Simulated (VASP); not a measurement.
# SnO2 (C2/m) in VASP: a series of runs, part 2 of 2

VASP 6.6.1. The steps go on from the part before.

## (3) Single point, r2SCAN+rVV10

This run uses another cell than the first one, of 12.43 Å³/atom.

POSCAR

```
SnO2
1.0
    2.7824250815     -1.6065009053      0.0255196910
    2.7824250815      1.6065009053      0.0255196910
   -1.9314187547      0.0000000000      8.3212731504
Sn O
2 4
Direct
    0.2500501834      0.2500501834      0.7499876472
    0.7499498166      0.7499498166      0.2500123528
   -0.1219440635     -0.1219440635      0.6340049763
    1.1219440635      1.1219440635      0.3659950237
    0.6220443179      0.6220443179      0.8659719747
    0.3779556821      0.3779556821      0.1340280253
```

INCAR.step1

```
  PREC = Accurate
  ENCUT = 660
  ISMEAR = -1
  SIGMA = 0.03
  LREAL = False
  LASPH = True
  NELM = 120
  NBANDS = 35
  GGA = PE
  ALGO = Normal
  EDIFF = 1E-5
  LWAVE = True
  LCHARG = False
  GGA_COMPAT = False
```

INCAR.step2

```
  PREC = Accurate
  ENCUT = 660
  EDIFF = 1E-6
  ISMEAR = -1
  SIGMA = 0.03
  LREAL = False
  LASPH = True
  NELM = 120
  ALGO = Normal
  ISIF = 2
  LWAVE = False
  LCHARG = True
  METAGGA = R2SCAN
  LMIXTAU = True
  LUSE_VDW = True
  IVDW_NL = 2
  BPARAM = 11.95
  CPARAM = 0.0093
  LELF = True
  LVHAR = True
  NBANDS = 35
  ISTART = 1
  GGA_COMPAT = False
```

KPOINTS

```
regular mesh
0
Gamma
  8 8 4
```

Potentials or basis: VASP PAW PBE potentials, release 64 (Sn_d, O).

Run with:

```console
> cat potpaw_PBE.64/Sn_d/POTCAR potpaw_PBE.64/O/POTCAR > POTCAR
> cp INCAR.step1 INCAR
> mpirun -np 1 vasp_std > vasp.out
> cp INCAR.step2 INCAR
> mpirun -np 1 vasp_std > vasp.out
```

OUTCAR:

```text
PREC = Accurate
   ENCUT = 660
   EDIFF = 1E-6
   ISMEAR = -1
   LREAL = False
   LASPH = True
   NELM = 120
   ISIF = 2
   METAGGA = R2SCAN
   IVDW_NL = 2
   BPARAM = 11.95
   ISTART = 1

 ion  position               nearest neighbor table
   1  0.250  0.250  0.750-   3 2.09   3 2.09   3 2.09   5 2.09   5 2.09   5 2.09
   2  0.750  0.750  0.250-   4 2.09   4 2.09   4 2.09   6 2.09   6 2.09   6 2.09
   3  0.878  0.878  0.634-   1 2.09   1 2.09   1 2.09
   4  0.122  0.122  0.366-   2 2.09   2 2.09   2 2.09
   5  0.622  0.622  0.866-   1 2.09   1 2.09   1 2.09
   6  0.378  0.378  0.134-   2 2.09   2 2.09   2 2.09

  LATTYP: Found a trigonal (rhomboedric) cell.
 ALAT       =     8.5424825235
 COS(alpha) =     0.9292666726

  Lattice vectors:

 A1 = (   0.8510063268,   1.6065009053,   8.3467928414)
 A2 = (  -1.9314187547,   0.0000000000,   8.3212731504)
 A3 = (   0.8510063268,  -1.6065009053,   8.3467928414)

Analysis of symmetry for initial positions (statically):
=====================================================================
 Subroutine PRICEL returns:
 Original cell was already a primitive cell.

 Routine SETGRP: Setting up the symmetry group for a
 trigonal (rhombohedral) supercell.

 Subroutine GETGRP returns: Found  4 space group operations
 (whereof  4 operations were pure point group operations)
 out of a pool of 12 trial point group operations.

The static configuration has the point symmetry C_2h.

Analysis of symmetry for dynamics (positions and initial velocities):
=====================================================================
 Subroutine PRICEL returns:
 Original cell was already a primitive cell.

 Routine SETGRP: Setting up the symmetry group for a
 trigonal (rhombohedral) supercell.

[... 147 lines left out ...]
   EMIN   =  10.00;   EMAX   =-10.00  energy-range for DOS
   EFERMI =   0.00;   METHOD = LEGACY
   ISMEAR =    -1;   SIGMA  =   0.03  broadening in eV -4-tet -1-fermi 0-gaus
   EFERMI_NEDOS =   21; number of points for ismear=-14 and -15
   IALGO  =     38    algorithm
   IMIX   =      4    mixing-type and parameters
     AMIX     =   0.40;   BMIX     =  1.00
     AMIX_MAG =   1.60;   BMIX_MAG =  1.00
  volume/ion in A,a.u.               =      12.43        83.85
  Fermi-wavevector in a.u.,A,eV,Ry     =   1.451867  2.743630 28.679943  2.107916
  Thomas-Fermi vector in A             =   2.569314
   LORBIT       =      0    0 simple, 1 ext, 2 COOP (PROOUT), +10 PAW based schemes
   METAGGA = R2SCAN    functional components
   LHFCALC =     F    Hartree Fock is set to
   AEXX    =    0.0000 exact exchange contribution
   IVDW_NL    =     2    kernel type
   BPARAM     =11.9500
   IVDW    =     0    specifies the selected vdW correction
   LEPSILON=     F    determine dielectric tensor
   LRPA    =     F    only Hartree local field effects (RPA)
 non-spin polarized calculation
  energy-cutoff  :      660.00
  volume of cell :       74.55
 maximum number of plane-waves:      2896
   NGX = 13   NGY = 13   NGZ = 35

 number of electron      51.9999999 magnetization

 Free energy of the ion-electron system (eV)
  ---------------------------------------------------
  ext. energy  EPLUGINS =         0.00000000
  ---------------------------------------------------
  free energy    TOTEN  =       -81.98722445 eV

  energy without entropy =      -81.98722445  energy(sigma->0) =      -81.98722445

 E-fermi :   5.6966     XC(G=0): -11.8291

 val. band max:        5.0017201672   @ k =   0.0000   0.0000   0.0000
 cond. band min:       7.2372729491   @ k =   0.0000   0.0000   0.0000
 fundamental gap:      2.2355527819
 Fermi energy:         5.6965775470

 k-point     1 :       0.0000    0.0000    0.0000
  band No.  band energies     occupation
      1     -15.9029      2.00000
      2     -15.8908      2.00000
      3     -15.4990      2.00000
      4     -15.4989      2.00000
      5     -15.4967      2.00000
      6     -15.4967      2.00000
[... 901 lines left out ...]
     34      18.2874      0.00000
     35      18.5449      0.00000

 [... further k-points ...]
[... 5 lines left out ...]
  --------------------------------------------------------------------------------------
  -------------------------------------------------------------------------------------
  Total        0.7132860      0.7129652      0.1516888      0.0000000      0.0000000      0.0052768
  in kB       15.3294479     15.3225534      3.2599909      0.0000000      0.0000000      0.1134047
  external PRESSURE =      11.3039974 kB  Pullay stress =       0.0000000 kB

 VOLUME and BASIS-vectors are now :
 -----------------------------------------------------------------------------
  energy-cutoff  :      660.00
  volume of cell :       74.55
      direct lattice vectors                 reciprocal lattice vectors
     2.782425082 -1.606500905  0.025519691     0.179317623 -0.311235430  0.041620725
     2.782425082  1.606500905  0.025519691     0.179317623  0.311235430  0.041620725
    -1.931418755  0.000000000  8.321273150    -0.001099863  0.000000000  0.119918633

 POSITION                                       TOTAL-FORCE (eV/Angst)
 -----------------------------------------------------------------------------------
     -0.05705      0.00000      6.25361        -0.000156      0.000000      0.000116
      3.69048      0.00000      2.11870         0.000156      0.000000     -0.000116
      3.66172      0.00000      5.32054         0.000620      0.000000     -0.086855
     -0.02829      0.00000      3.05177        -0.000620      0.000000      0.086855
      1.78903      0.00000      7.23774        -0.001200      0.000000      0.087019
      1.84440      0.00000      1.13457         0.001200      0.000000     -0.087019
 -----------------------------------------------------------------------------------
    total drift:                               -0.000000     -0.000000      0.000000

  FREE ENERGIE OF THE ION-ELECTRON SYSTEM (eV)
  ---------------------------------------------------
  free  energy   TOTEN  =       -81.9872244532 eV

  energy  without entropy=      -81.9872244532  energy(sigma->0) =      -81.98722445
```

OUTCAR.step1:

```text
PREC = Accurate
   ENCUT = 660
   ISMEAR = -1
   LREAL = False
   LASPH = True
   NELM = 120
[... 1169 lines left out ...]
     -0.02829      0.00000      3.05177        -0.003991      0.000000      0.454204
      1.78903      0.00000      7.23774        -0.004519      0.000000      0.454439
      1.84440      0.00000      1.13457         0.004519      0.000000     -0.454439
 -----------------------------------------------------------------------------------
    total drift:                               -0.000000     -0.000000      0.000000

  FREE ENERGIE OF THE ION-ELECTRON SYSTEM (eV)
  ---------------------------------------------------
  free  energy   TOTEN  =       -36.2241603736 eV

  energy  without entropy=      -36.2241603736  energy(sigma->0) =      -36.22416037
```

It took 25 min on 1 thread of Oxide Virtual Turin-like, shared host; peak memory 0.57 GiB.

Results:

| Property | Result |
| --- | --- |
| Free energy | -81.9872 eV |
| Pressure | 1.1 GPa |
| Largest force | 0.087 eV/Å |
| Band gap on the k mesh | 2.24 eV |

Forces on the atoms (eV/Å):
```
Sn   0.000  0.000  0.000
Sn   0.000  0.000  0.000
O    0.001  0.000 -0.087
O   -0.001  0.000  0.087
O   -0.001  0.000  0.087
O    0.001  0.000 -0.087
```

Stress tensor (GPa, compression positive):
```
1.53 0.00 0.01
0.00 1.53 0.00
0.01 0.00 0.33
```

Caveat: the PAW data sets were made with another functional, which shifts forces and pressure a little; spin-orbit coupling is left out, which moves the levels of the heavy elements. A k mesh can miss the band edges.
